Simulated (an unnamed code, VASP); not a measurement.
# One calculation of Na4Hg, two programs

```
Na Hg
1.0
     8.77975    0.00000    0.00000
    -4.38987    7.60349    0.00000
     0.00000    0.00000    5.20785
Na Hg
4 1
Direct
  0.54148 0.45852 0.50000
  0.54148 0.08296 0.50000
  0.91704 0.45852 0.50000
  0.33333 0.66667 0.50000
  0.66667 0.33333 0.00000
```

Alike in both runs: functional PBE; k mesh 6 × 6 × 4; occupations gaussian, width 0.1 eV; no spin polarisation.

The unnamed code relaxed the structure, and its values are those at the end. VASP's run is a single point on that final structure, the one shown.

|  | VASP | unnamed code |
| --- | --- | --- |
| version | VASP 6.6.1 | unnamed code |
| potentials or method | VASP PAW PBE potentials, release 64 (Na_pv, Hg) | scalar-relativistic, plane waves, PAW |
| plane-wave cutoff (eV) | 520 | 420 |
| valence electrons in the cell | 40 | 56 |

|  | VASP | unnamed code | unnamed code less VASP |
| --- | --- | --- | --- |
| gap on the k mesh at the Fermi level (eV) | none | none | - |
| pressure (GPa) | 0.2 | 0.2 | +0.01 |
| rms of the force components (eV/Å) | 0.005 | 0.006 | +0.0004 |

A gap of «none» marks a metal or a gap that the smearing closes. VASP's potentials hold 40 valence electrons a cell and the unnamed code's 56, so a difference there can come from the potentials and not from the codes.

Neither program's run includes spin-orbit coupling.

Cost of the runs:

|  | unnamed code | VASP |
| --- | --- | --- |
| wall time | 117 s | not given |
| run on | 1 thread | 1 core |
| processor | Intel Xeon 6975P-C (Granite Rapids) | AMD EPYC 9R45 (Zen 5) |
| launch command | `dft run input.yaml --threads 1 --pin off --max-ram 2560MiB --backend cpu --events-out ev --progress --plain --runs-dir out` | `mpirun -np 1 vasp_std > vasp.out` |

Each run was timed once on a host shared with other jobs, which can slow it. The unnamed code's time covers its whole relaxation, of 22 steps. The unnamed code was a development build. These times show the scale of the cost.
